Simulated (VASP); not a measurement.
## SiO2: single point with r2SCAN

The system is SiO2.

```
CELL_PARAMETERS angstrom
0.00000 4.92180 0.00000
-4.26245 2.46090 0.00000
-2.13123 3.69135 10.83368
ATOMIC_POSITIONS crystal
Si 0.70844 0.23923 0.58333
Si 0.95844 0.48923 0.08333
Si 0.09421 0.62500 0.75000
Si 0.34421 0.87500 0.25000
Si 0.07267 0.01077 0.91667
Si 0.32267 0.26077 0.41667
O 0.15807 0.71561 0.85763
O 0.40807 0.96561 0.35763
O 0.00879 0.32669 0.80904
O 0.25879 0.57669 0.30904
O 0.79904 0.92331 0.69096
O 0.04904 0.17331 0.19096
O 0.00679 0.32459 0.52430
O 0.25679 0.57459 0.02430
O 0.41012 0.53439 0.64237
O 0.66012 0.78439 0.14237
O 0.36782 0.92541 0.97570
O 0.61782 0.17541 0.47570
```

```json
{
  "Program": "VASP 6.6.1",
  "Task": "single point",
  "Functional": "r2SCAN",
  "Potentials or basis": "VASP PAW PBE potentials, release 64 (Si, O)",
  "Cutoff": "660 eV",
  "k mesh": "5 × 5 × 2",
  "Occupations": "gaussian, width 0.05 eV",
  "Spin": "no spin polarisation"
}
```

```json
{
  "Pressure": "3.7 GPa",
  "Largest force": "6.310 eV/Å",
  "Band gap on the k mesh": "zero (bands 48 and 49 overlap by 0.09 eV)"
}
```

Forces in eV/Å, atoms in the order of the input:
```
Si   0.157  0.019 -0.011
Si   0.619  1.988  1.872
Si  -0.736  0.158 -0.441
Si   0.006 -0.496 -0.117
Si   2.409  3.543 -0.167
Si  -0.079  0.049 -0.085
O   -1.027 -2.993 -5.459
O    0.046 -0.022 -0.081
O    0.114 -1.114  0.290
O    0.015  0.084  0.079
O    0.009 -0.149 -0.160
O   -0.150 -0.702  0.580
O   -0.002 -0.007  0.023
O    1.632 -1.639  4.506
O    0.082 -0.106  0.102
O    0.299  0.284  0.165
O   -3.379  1.105 -1.116
O   -0.015 -0.003  0.021
```

Stress tensor (GPa, compression positive):
```
 0.66 -3.75  1.59
-3.75  1.08  2.23
 1.59  2.23  9.40
```

Levels at points of the mesh, in eV from the Fermi level:
```tsv
k point	band 44	band 45	band 46	band 47	band 48	band 49	band 50	band 51	band 52	band 53
(0.00, 0.00, 0.00)	-3.04	-2.76	-2.30	-1.00	-0.41	-0.09	1.89	4.51	5.67	6.73
(0.00, 0.00, 0.50)	-3.00	-2.80	-2.32	-1.01	-0.39	-0.09	1.87	4.43	5.93	6.51
```

Wall time 76 min on 1 thread of Intel Xeon 8259CL, with other jobs on the host, peak memory 0.68 GiB.

Caveat: the cell stands under pressure; the PAW data sets were made with another functional, which shifts forces and pressure a little.
